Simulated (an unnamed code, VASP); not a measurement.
## Two plane-wave programs on TiO2

POSCAR

```
TiO2
1.0
    5.5619878339      0.0000000000      0.0000000000
   -2.7809939170      4.8168227597      0.0000000000
    0.0000000000      0.0000000000      6.0602250626
Ti O
3 6
Direct
    0.4669957825      0.0000000000      0.3333333333
    0.0000000000      0.4669957825      0.6666666667
    0.5330042175      0.5330042175      0.0000000000
    0.3996535091      0.2663137313      0.2183162919
    0.7336862687      0.1333397778      0.5516496253
    0.8666602222      0.6003464909      0.8849829586
    0.2663137313      0.3996535091      0.7816837081
    0.1333397778      0.7336862687      0.4483503747
    0.6003464909      0.8666602222      0.1150170414
```

File INCAR.step1:

```
ALGO     = Normal         # electronic algorithm
EDIFF    = 1E-4           # SCF threshold, eV
ENCUT    = 520            # plane-wave cutoff, eV
GGA      = PE             # functional
ISMEAR   = 0              # smearing method
LASPH    = True           # aspherical terms in the spheres
LCHARG   = False          # write CHGCAR
LREAL    = False          # projectors in reciprocal space
LWAVE    = True           # write WAVECAR
NBANDS   = 46             # bands
NELM     = 60             # most SCF steps
PREC     = Accurate       # precision mode
SIGMA    = 0.05           # smearing width, eV
```

The input INCAR.step2:

```
ALGO     = Normal         # electronic algorithm
EDIFF    = 1E-7           # SCF threshold, eV
ENCUT    = 520            # plane-wave cutoff, eV
ISIF     = 2              # what is computed and relaxed
ISMEAR   = 0              # smearing method
ISTART   = 1            
LASPH    = True           # aspherical terms in the spheres
LCHARG   = True           # write CHGCAR
LELF     = True           # ELF
LMIXTAU  = True         
LREAL    = False          # projectors in reciprocal space
LVHAR    = True         
LWAVE    = False          # write WAVECAR
METAGGA  = R2SCAN         # meta-GGA
NBANDS   = 46             # bands
NELM     = 60             # most SCF steps
PREC     = Accurate       # precision mode
SIGMA    = 0.05           # smearing width, eV
```

Contents of KPOINTS:

```
k-points
0
Gamma
  6 6 4
```

Input for the unnamed code:

```yaml
crystal:
  lattice:
    - [5.5619878339, 0.0, 0.0]
    - [-2.780993917, 4.8168227597, 0.0]
    - [0.0, 0.0, 6.0602250626]
  atoms:
    - { symbol: Ti, position: [0.4669957825, 0.0, 0.3333333333] }
    - { symbol: Ti, position: [0.0, 0.4669957825, 0.6666666667] }
    - { symbol: Ti, position: [0.5330042175, 0.5330042175, 0.0] }
    - { symbol: O, position: [0.3996535091, 0.2663137313, 0.2183162919] }
    - { symbol: O, position: [0.7336862687, 0.1333397778, 0.5516496253] }
    - { symbol: O, position: [0.8666602222, 0.6003464909, 0.8849829586] }
    - { symbol: O, position: [0.2663137313, 0.3996535091, 0.7816837081] }
    - { symbol: O, position: [0.1333397778, 0.7336862687, 0.4483503747] }
    - { symbol: O, position: [0.6003464909, 0.8666602222, 0.1150170414] }
basis:
  ecutwfc: 500
kpoints:
  mp_grid: { grid: [6, 6, 4] }
hamiltonian:
  xc: r2scan
scf:
  occupations: { method: gaussian, width: 0.05 }
output:
  forces: true
  stress: true
  eigenvalues: true
  write_density: true
  write_potential: true
  elf: true
  volumetric_format: npy
```

Change from the starting cell: mode 16 (372.9 1/cm) frozen in, largest displacement +0.100 Å.

Alike in both runs: task single point; functional r2SCAN; k mesh 6 × 6 × 4; occupations gaussian, width 0.05 eV; no spin polarisation.

```csv
,VASP,unnamed code
version,VASP 6.6.1,unnamed code
potentials or method,"VASP PAW PBE potentials, release 64 (Ti_sv, O)","scalar-relativistic, plane waves, PAW"
plane-wave cutoff (eV),520,500
valence electrons in the cell,72,72
```

|  | VASP | unnamed code | unnamed code less VASP |
| --- | --- | --- | --- |
| gap on the k mesh at the Fermi level (eV) | 4.00 | 4.00 | 0.000 |
| least direct gap on the mesh (eV) | 4.08 | 4.08 | 0.000 |
| pressure (GPa) | -5.0 | -5.7 | -0.71 |
| traceless stress, the component that is largest in VASP (GPa) | 0.58 | 0.58 | +0.002 |
| rms of the force components (eV/Å) | 0.380 | 0.410 | +0.0299 |

VASP's potentials were made for PBE, not for r2SCAN. Atom by atom the forces differ by 0.033 eV/Å (rms over components).

Cost of the runs:

|  | unnamed code | VASP |
| --- | --- | --- |
| wall time | 6.4 s | not given |
| run on | 2 threads | 1 core |
| processor | AMD EPYC 9R45 (Zen 5) | Intel Xeon 8259CL |
| launch command | `dft run input.yaml --threads 2 --pin off --max-ram 5120MiB --backend cpu --events-out ev --progress --plain --runs-dir out` | `mpirun -np 1 vasp_std > vasp.out` |

Each run was timed once on a shared host, so it is rough. A run may also have computed things that aren't shown. The unnamed code was a development build.
